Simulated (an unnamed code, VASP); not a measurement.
**Two plane-wave programs on NaC2**

```xyz
6
Lattice="2.5418 0.0000 0.0000 0.0000 4.2905 0.0000 0.0000 0.0000 8.1176" Properties=species:S:1:pos:R:3 pbc="T T T"
Na    0.0000    0.0000    6.8560
Na    1.2709    2.1453    1.2616
C     0.0000    3.5800    4.0679
C     0.0000    0.7105    4.0679
C     1.2709    1.4347    4.0497
C     1.2709    2.8558    4.0497
```

Alike in both runs: functional PBE; k mesh 6 × 4 × 4; occupations gaussian, width 0.1 eV; no spin polarisation.

The unnamed code relaxed the structure, and its values are those at the end. VASP's run is a single point on that final structure, the one shown.

```csv
,VASP,unnamed code
version,VASP 6.6.1,unnamed code
potentials or method,"VASP PAW PBE potentials, release 64 (Na_sv, C)","scalar-relativistic, plane waves, PAW"
plane-wave cutoff (eV),1130,420
valence electrons in the cell,34,34
```

|  | VASP | unnamed code | unnamed code less VASP |
| --- | --- | --- | --- |
| gap on the k mesh at the Fermi level (eV) | none | none | - |
| pressure (GPa) | -0.2 | 0.0 | +0.17 |
| rms of the force components (eV/Å) | 0.004 | 0.006 | +0.0019 |

A gap of «none» marks a metal or a gap that the smearing closes. The functional is the same, so the differences come from potentials, cutoffs and numerics.

The k mesh is coarse, so the values compare programs but aren't converged.

How long it took:

|  | unnamed code | VASP |
| --- | --- | --- |
| wall time | 134 s | not given |
| run on | 1 thread | 1 core |
| processor | Arm Neoverse V1 | Intel Xeon 6975P-C (Granite Rapids) |
| launch command | `dft run input.yaml --threads 1 --pin off --max-ram 2560MiB --backend cpu --events-out ev --progress --plain --runs-dir out` | `mpirun -np 1 vasp_std > vasp.out` |

Each time is that of a single run on a shared host, so it is rough. The unnamed code's time covers its whole relaxation, of 33 steps. The unnamed code was a development build. These times show the scale of the cost.
